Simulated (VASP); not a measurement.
CaF2, 6 atoms in the cell. The cell holds layers a few Å apart, 6 atoms: a = 3.862 Å, b = 3.862 Å, c = 8.560 Å, α = 63.18°, β = 63.18°, γ = 60.00°. 

- Program: VASP 6.6.1
- Task: single point
- Functional: PBEsol
- Potentials or basis: VASP PAW PBE potentials, release 64 (Ca_sv, F)
- Cutoff: 520 eV
- k mesh: 4 × 4 × 4
- Occupations: methfessel-paxton, width 0.1 eV
- Spin: no spin polarisation
- Dipole correction: no
- Further INCAR settings: ALGO = Normal; EDIFF = 1e-06; NBANDS = 33; NELMDL = -8

Potentials or basis: VASP PAW PBE potentials, release 64 (Ca_sv, F).

Run with:

```console
$ cat potpaw_PBE.64/Ca_sv/POTCAR potpaw_PBE.64/F/POTCAR > POTCAR
$ mpirun -np 1 vasp_std > vasp.out
```

Hardware: 1 thread of Intel Xeon 8259CL, with other jobs on the host.

Question: How long does it take, and how much memory?

Answer: Wall time 2.2 min on 1 thread of Intel Xeon 8259CL, with other jobs on the host, peak memory 0.23 GiB. Counts: scf iterations 18, k points 13.
